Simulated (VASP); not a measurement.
# Si6Ru (R-3m) in VASP: single point with PBE

Aim: the single point of Si6Ru with PBE.

Program: VASP 6.6.1. These are calculated values, not measurements. Logs are shortened: lines on timing, memory, paths and dates and some standing lists are left out, and cuts for length are marked.

## 1. The cell of the first run

The structure is trigonal, space group R-3m (No. 166). Conventional cell: a = 7.468 Å, b = 7.468 Å, c = 7.523 Å, α = 90.00°, β = 90.00°, γ = 120.00°. Si (site symmetry 2) has 5 Si at 2.45 to 2.51 Å and 1 Ru at 2.51 Å within 3.2 Å. Within 3.3 Å of Ru (site symmetry -3m) lie 6 Si at 2.51 Å.

The cell was generated, and may not be a known phase.

## 2. Single point, PBE

INCAR reads:

```
PREC = Accurate
ENCUT = 500
EDIFF = 1E-6
ISMEAR = 0
SIGMA = 0.2
LREAL = False
LASPH = True
NELM = 120
ALGO = Normal
ISIF = 2
LWAVE = False
LCHARG = False
GGA = PE
NBANDS = 28
GGA_COMPAT = False
```

KPOINTS reads:

```
Automatic mesh
0
Gamma
  4 4 4
```

POSCAR reads:

```
Si6Ru
1.0
    3.7341722224      2.1559253378      2.5076531981
   -3.7341722224      2.1559253378      2.5076531981
    0.0000000000     -4.3118506756      2.5076531981
Si Ru
6 1
Direct
    0.3360739681      0.6639260319      0.0000000000
    0.0000000000      0.3360739681      0.6639260319
    0.6639260319      0.0000000000      0.3360739681
    0.6639260319      0.3360739681      0.0000000000
    0.0000000000      0.6639260319      0.3360739681
    0.3360739681      0.0000000000      0.6639260319
    0.0000000000      0.0000000000      0.0000000000
```

Potentials or basis: VASP PAW PBE potentials, release 64 (Si, Ru_pv).

Launch:

```sh
$ cat potpaw_PBE.64/Si/POTCAR potpaw_PBE.64/Ru_pv/POTCAR > POTCAR
$ mpirun -np 1 vasp_std > vasp.out
```

OUTCAR:

```text
PREC = Accurate
   ENCUT = 500
   EDIFF = 1E-6
   ISMEAR = 0
   LREAL = False
   LASPH = True
   NELM = 120
   ISIF = 2
   GGA = PE

 ion  position               nearest neighbor table
   1  0.336  0.664  0.000-   4 2.45   3 2.51   2 2.51   5 2.51   6 2.51   7 2.51
   2  0.000  0.336  0.664-   5 2.45   3 2.51   1 2.51   4 2.51   7 2.51   6 2.51
   3  0.664  0.000  0.336-   6 2.45   2 2.51   1 2.51   4 2.51   7 2.51   5 2.51
   4  0.664  0.336  0.000-   1 2.45   5 2.51   6 2.51   2 2.51   3 2.51   7 2.51
   5  0.000  0.664  0.336-   2 2.45   6 2.51   4 2.51   1 2.51   7 2.51   3 2.51
   6  0.336  0.000  0.664-   3 2.45   5 2.51   4 2.51   1 2.51   7 2.51   2 2.51
   7  0.000  0.000  0.000-   2 2.51   3 2.51   5 2.51   6 2.51   1 2.51   4 2.51

  LATTYP: Found a trigonal (rhomboedric) cell.
 ALAT       =     4.9880237380
 COS(alpha) =    -0.1208865566

  Lattice vectors:

 A1 = (   3.7341722224,   2.1559253378,   2.5076531981)
 A2 = (  -3.7341722224,   2.1559253378,   2.5076531981)
 A3 = (   0.0000000000,  -4.3118506756,   2.5076531981)

Analysis of symmetry for initial positions (statically):
=====================================================================
 Subroutine PRICEL returns:
 Original cell was already a primitive cell.

 Routine SETGRP: Setting up the symmetry group for a
 trigonal (rhombohedral) supercell.

 Subroutine GETGRP returns: Found 12 space group operations
 (whereof 12 operations were pure point group operations)
 out of a pool of 12 trial point group operations.

The static configuration has the point symmetry D_3d.

Analysis of symmetry for dynamics (positions and initial velocities):
=====================================================================
 Subroutine PRICEL returns:
 Original cell was already a primitive cell.

 Routine SETGRP: Setting up the symmetry group for a
 trigonal (rhombohedral) supercell.

 Subroutine GETGRP returns: Found 12 space group operations
 (whereof 12 operations were pure point group operations)
 out of a pool of 12 trial point group operations.

The dynamic configuration has the point symmetry D_3d.

 Subroutine INISYM returns: Found 12 space group operations
 (whereof 12 operations are pure point group operations),
 and found     1 'primitive' translations

----------------------------------------------------------------------------------------

                                     Primitive cell

  volume of cell :     121.1286

  direct lattice vectors                    reciprocal lattice vectors
     3.734172222  2.155925338  2.507653198     0.133898484  0.077306326  0.132926408
    -3.734172222  2.155925338  2.507653198    -0.133898484  0.077306326  0.132926408
     0.000000000 -4.311850676  2.507653198     0.000000000 -0.154612652  0.132926408

  length of vectors
     4.988023738  4.988023738  4.988023738     0.203898264  0.203898264  0.203898264

  position of ions in fractional coordinates (direct lattice)
     0.336073968  0.663926032  0.000000000
     1.000000000  0.336073968  0.663926032
     0.663926032  1.000000000  0.336073968
     0.663926032  0.336073968  0.000000000
     1.000000000  0.663926032  0.336073968
     0.336073968  1.000000000  0.663926032
     0.000000000  0.000000000  0.000000000

  ion indices of the primitive-cell ions
   primitive index   ion index
                 1           1
                 2           2
                 3           3
                 4           4
                 5           5
                 6           6
                 7           7

----------------------------------------------------------------------------------------

 KPOINTS: Automatic mesh

Automatic generation of k-mesh.
 Grid dimensions read from file:
 generate k-points for:    4    4    4

 Generating k-lattice:

  Cartesian coordinates                     Fractional coordinates (reciprocal lattice)
     0.033474621  0.019326581  0.033231602     0.250000000 -0.000000000  0.000000000
    -0.033474621  0.019326581  0.033231602    -0.000000000  0.250000000  0.000000000
     0.000000000 -0.038653163  0.033231602     0.000000000  0.000000000  0.250000000

  Length of vectors
     0.050974566  0.050974566  0.050974566

  Shift w.r.t. Gamma in fractional coordinates (k-lattice)
     0.000000000  0.000000000  0.000000000

 Subroutine IBZKPT returns following result:
 ===========================================

 Found     13 irreducible k-points:

 Following reciprocal coordinates:
            Coordinates               Weight
  0.000000  0.000000  0.000000      1.000000
  0.250000  0.000000 -0.000000      6.000000
  0.500000  0.000000 -0.000000      3.000000
  0.250000  0.250000 -0.000000      6.000000
  0.500000  0.250000 -0.000000     12.000000
 -0.250000  0.250000  0.000000      6.000000
  0.500000  0.500000 -0.000000      3.000000
  0.250000  0.250000  0.250000      2.000000
  0.500000  0.250000  0.250000      6.000000
 -0.250000  0.250000  0.250000      6.000000
  0.500000  0.500000  0.250000      6.000000
 -0.250000  0.500000  0.250000      6.000000
  0.500000  0.500000  0.500000      1.000000
   k-points           NKPTS =     13   k-points in BZ     NKDIM =     13   number of bands    NBANDS=     28
   number of dos      NEDOS =    301   number of ions     NIONS =      7
   total plane-waves  NPLWV =  46656
   dimension x,y,z NGX =    36 NGY =   36 NGZ =   36
   dimension x,y,z NGXF=    72 NGYF=   72 NGZF=   72
   ions per type =               6   1
   NGX,Y,Z   is equivalent  to a cutoff of  12.00, 12.00, 12.00 a.u.
   NGXF,Y,Z  is equivalent  to a cutoff of  24.00, 24.00, 24.00 a.u.
 SYSTEM =  unknown system
   PREC   = accura    normal or accurate (medium, high low for compatibility)
   ISTART =      0    job   : 0-new  1-cont  2-samecut
   ICHARG =      2    charge: 1-file 2-atom 10-const
   ISPIN  =      1    spin polarized calculation?
   LNONCOLLINEAR =      F non collinear calculations
   LSORBIT =      F    spin-orbit coupling
   LASPH  =      T    aspherical Exc in radial PAW
   ENCUT  =  500.0 eV  36.75 Ry    6.06 a.u.   9.09  9.09  9.09*2*pi/ulx,y,z
   NELM   =    120;   NELMIN=  2; NELMDL= -5     # of ELM steps
   EDIFF  = 0.1E-05   stopping-criterion for ELM
   LREAL  =      F    real-space projection
[... 7 lines left out ...]
   TEBEG  =    0.0;   TEEND  =   0.0 temperature during run
   PSTRESS=    0.0 pullay stress
   NELECT =      38.0000    total number of electrons
   NUPDOWN=      -1.0000    fix difference up-down
   EMIN   =  10.00;   EMAX   =-10.00  energy-range for DOS
   EFERMI =   0.00;   METHOD = LEGACY
   ISMEAR =     0;   SIGMA  =   0.20  broadening in eV -4-tet -1-fermi 0-gaus
   EFERMI_NEDOS =   21; number of points for ismear=-14 and -15
   IALGO  =     38    algorithm
   IMIX   =      4    mixing-type and parameters
     AMIX     =   0.40;   BMIX     =  1.00
     AMIX_MAG =   1.60;   BMIX_MAG =  1.00
  volume/ion in A,a.u.               =      17.30       116.77
  Fermi-wavevector in a.u.,A,eV,Ry     =   1.112382  2.102096 16.835749  1.237393
  Thomas-Fermi vector in A             =   2.248955
   LORBIT       =      0    0 simple, 1 ext, 2 COOP (PROOUT), +10 PAW based schemes
   GGA     = PE    functional components
   LHFCALC =     F    Hartree Fock is set to
   AEXX    =    0.0000 exact exchange contribution
   IVDW    =     0    specifies the selected vdW correction
   LEPSILON=     F    determine dielectric tensor
   LRPA    =     F    only Hartree local field effects (RPA)
 non-spin polarized calculation
 Gauss-broadening in eV      SIGMA  =   0.20
  energy-cutoff  :      500.00
  volume of cell :      121.13
 maximum number of plane-waves:      3096
   NGX = 19   NGY = 19   NGZ = 19

 number of electron      38.0000013 magnetization

 Free energy of the ion-electron system (eV)
  ---------------------------------------------------
  ext. energy  EPLUGINS =         0.00000000
  ---------------------------------------------------
  free energy    TOTEN  =       -38.27284639 eV

  energy without entropy =      -38.13129585  energy(sigma->0) =      -38.20207112

 E-fermi :   7.5029     XC(G=0): -10.4924

 val. band max:        7.4932678702   @ k =   0.5000   0.2500   0.2500
 cond. band min:       7.5382716057   @ k =  -0.2500   0.5000   0.2500
 fundamental gap:      0.0450037355
 Fermi energy:         7.5029084792

 k-point     1 :       0.0000    0.0000    0.0000
  band No.  band energies     occupation
      1     -34.7259      2.00000
      2     -34.7259      2.00000
      3     -34.3841      2.00000
      4      -4.9960      2.00000
      5      -0.2519      2.00000
      6      -0.2519      2.00000
[... 20 lines left out ...]
     27      12.2772      0.00000
     28      12.3867      0.00000

 k-point     2 :       0.2500    0.0000   -0.0000
  band No.  band energies     occupation
      1     -34.7261      2.00000
      2     -34.7259      2.00000
      3     -34.3841      2.00000
      4      -4.6422      2.00000
      5      -1.9841      2.00000
      6      -0.2650      2.00000
[... 20 lines left out ...]
     27      12.4526      0.00000
     28      12.4721      0.00000

 k-point     3 :       0.5000    0.0000   -0.0000
  band No.  band energies     occupation
      1     -34.7262      2.00000
      2     -34.7259      2.00000
      3     -34.3842      2.00000
      4      -3.7468      2.00000
      5      -3.4445      2.00000
      6       0.0083      2.00000
[... 20 lines left out ...]
     27      11.7840      0.00000
     28      12.2388      0.00000

 k-point     4 :       0.2500    0.2500   -0.0000
  band No.  band energies     occupation
      1     -34.7261      2.00000
      2     -34.7260      2.00000
      3     -34.3842      2.00000
      4      -4.1767      2.00000
      5      -2.4179      2.00000
      6      -1.3988      2.00000
[... 20 lines left out ...]
     27      12.3349      0.00000
     28      13.0934      0.00000

 k-point     5 :       0.5000    0.2500   -0.0000
  band No.  band energies     occupation
      1     -34.7263      2.00000
      2     -34.7260      2.00000
      3     -34.3842      2.00000
      4      -3.5638      2.00000
      5      -2.9982      2.00000
      6      -1.0880      2.00000
[... 20 lines left out ...]
     27      12.4158      0.00000
     28      13.0368      0.00000

 k-point     6 :      -0.2500    0.2500    0.0000
  band No.  band energies     occupation
      1     -34.7261      2.00000
      2     -34.7260      2.00000
      3     -34.3842      2.00000
      4      -4.4111      2.00000
      5      -1.3493      2.00000
      6      -1.2062      2.00000
[... 20 lines left out ...]
     27      13.3118      0.00000
     28      13.3178      0.00000

 k-point     7 :       0.5000    0.5000   -0.0000
  band No.  band energies     occupation
      1     -34.7263      2.00000
      2     -34.7260      2.00000
      3     -34.3842      2.00000
      4      -3.2077      2.00000
      5      -2.1139      2.00000
      6      -1.7576      2.00000
[... 20 lines left out ...]
     27      12.1705      0.00000
     28      13.2790      0.00000

 k-point     8 :       0.2500    0.2500    0.2500
  band No.  band energies     occupation
      1     -34.7261      2.00000
      2     -34.7261      2.00000
      3     -34.3842      2.00000
      4      -3.6052      2.00000
      5      -2.3142      2.00000
      6      -2.3142      2.00000
[... 20 lines left out ...]
     27      11.0619      0.00000
     28      14.0803      0.00000

 k-point     9 :       0.5000    0.2500    0.2500
  band No.  band energies     occupation
      1     -34.7262      2.00000
      2     -34.7261      2.00000
      3     -34.3842      2.00000
      4      -3.3629      2.00000
      5      -2.3492      2.00000
      6      -1.5499      2.00000
[... 20 lines left out ...]
     27      12.2336      0.00000
     28      13.3898      0.00000

 k-point    10 :      -0.2500    0.2500    0.2500
  band No.  band energies     occupation
      1     -34.7261      2.00000
      2     -34.7261      2.00000
      3     -34.3842      2.00000
      4      -4.0673      2.00000
      5      -1.8527      2.00000
      6      -0.6616      2.00000
[... 20 lines left out ...]
     27      11.9649      0.00000
     28      12.7161      0.00000

 k-point    11 :       0.5000    0.5000    0.2500
  band No.  band energies     occupation
      1     -34.7263      2.00000
      2     -34.7261      2.00000
      3     -34.3842      2.00000
      4      -2.8697      2.00000
      5      -2.0185      2.00000
      6      -1.8586      2.00000
[... 20 lines left out ...]
     27      12.0910      0.00000
     28      12.3217      0.00000

 k-point    12 :      -0.2500    0.5000    0.2500
  band No.  band energies     occupation
      1     -34.7263      2.00000
      2     -34.7261      2.00000
      3     -34.3842      2.00000
      4      -3.1655      2.00000
      5      -2.9985      2.00000
      6      -0.6648      2.00000
[... 20 lines left out ...]
     27      12.3788      0.00000
     28      12.6801      0.00000

 k-point    13 :       0.5000    0.5000    0.5000
  band No.  band energies     occupation
      1     -34.7263      2.00000
      2     -34.7263      2.00000
      3     -34.3843      2.00000
      4      -1.9182      2.00000
      5      -1.9182      2.00000
      6      -1.8072      2.00000
[... 20 lines left out ...]
     27      11.8882      0.00000
     28      11.8883      0.00000

------------------------ aborting loop because EDIFF is reached ----------------------------------------

  FORCE on cell =-STRESS in cart. coord.  units (eV):
  Direction    XX          YY          ZZ          XY          YZ          ZX
  --------------------------------------------------------------------------------------
  -------------------------------------------------------------------------------------
  Total        0.0191722      0.0191722      0.2250886      0.0000000      0.0000000      0.0000000
  in kB        0.2535922      0.2535922      2.9772636      0.0000000      0.0000000      0.0000000
  external PRESSURE =       1.1614827 kB  Pullay stress =       0.0000000 kB

 VOLUME and BASIS-vectors are now :
 -----------------------------------------------------------------------------
  energy-cutoff  :      500.00
  volume of cell :      121.13
      direct lattice vectors                 reciprocal lattice vectors
     3.734172222  2.155925338  2.507653198     0.133898484  0.077306326  0.132926408
    -3.734172222  2.155925338  2.507653198    -0.133898484  0.077306326  0.132926408
     0.000000000 -4.311850676  2.507653198     0.000000000 -0.154612652  0.132926408

 POSITION                                       TOTAL-FORCE (eV/Angst)
 -----------------------------------------------------------------------------------
     -1.22426      2.15593      2.50765        -0.007939     -0.000000      0.000000
     -1.25496     -2.13820      2.50765         0.003970     -0.006876     -0.000000
      2.47921     -0.01773      2.50765         0.003970      0.006876     -0.000000
      1.22426      2.15593      2.50765         0.007939     -0.000000     -0.000000
     -2.47921     -0.01773      2.50765        -0.003970      0.006876     -0.000000
      1.25496     -2.13820      2.50765        -0.003970     -0.006876     -0.000000
      0.00000      0.00000      0.00000         0.000000      0.000000     -0.000000
 -----------------------------------------------------------------------------------
    total drift:                                0.000000      0.000000      0.000000

  FREE ENERGIE OF THE ION-ELECTRON SYSTEM (eV)
  ---------------------------------------------------
  free  energy   TOTEN  =       -38.2728463898 eV

  energy  without entropy=      -38.1312958510  energy(sigma->0) =      -38.20207112
```

It took 38 s on 1 thread of Intel Xeon (Emerald Rapids), shared host; peak memory 0.21 GiB.

What came out:

- Free energy: -38.2728 eV
- Pressure: 0.1 GPa
- Largest force: 0.008 eV/Å
- Band gap on the k mesh: zero (bands 19 and 20 overlap by 1.74 eV)

Forces in eV/Å, atoms in the order of the input:
```
Si  -0.008  0.000  0.000
Si   0.004 -0.007  0.000
Si   0.004  0.007  0.000
Si   0.008  0.000  0.000
Si  -0.004  0.007  0.000
Si  -0.004 -0.007  0.000
Ru   0.000  0.000  0.000
```

Levels at points of the mesh, in eV from the Fermi level:
```csv
k point,band 16,band 17,band 18,band 19,band 20,band 21,band 22,band 23
"(0.00, 0.00, 0.00)",-0.62,-0.38,-0.38,0.19,0.19,0.46,0.46,0.90
"(0.50, 0.00, 0.00)",-1.33,-0.74,-0.52,-0.50,-0.47,0.57,1.23,2.24
"(0.50, 0.50, 0.00)",-1.73,-0.91,-0.72,-0.60,0.46,0.93,1.09,2.81
"(0.50, 0.50, 0.50)",-0.44,0.08,1.27,1.27,2.05,2.05,2.49,3.16
```

The gap in the log of VASP goes by the Fermi energy; the results here count the filled bands.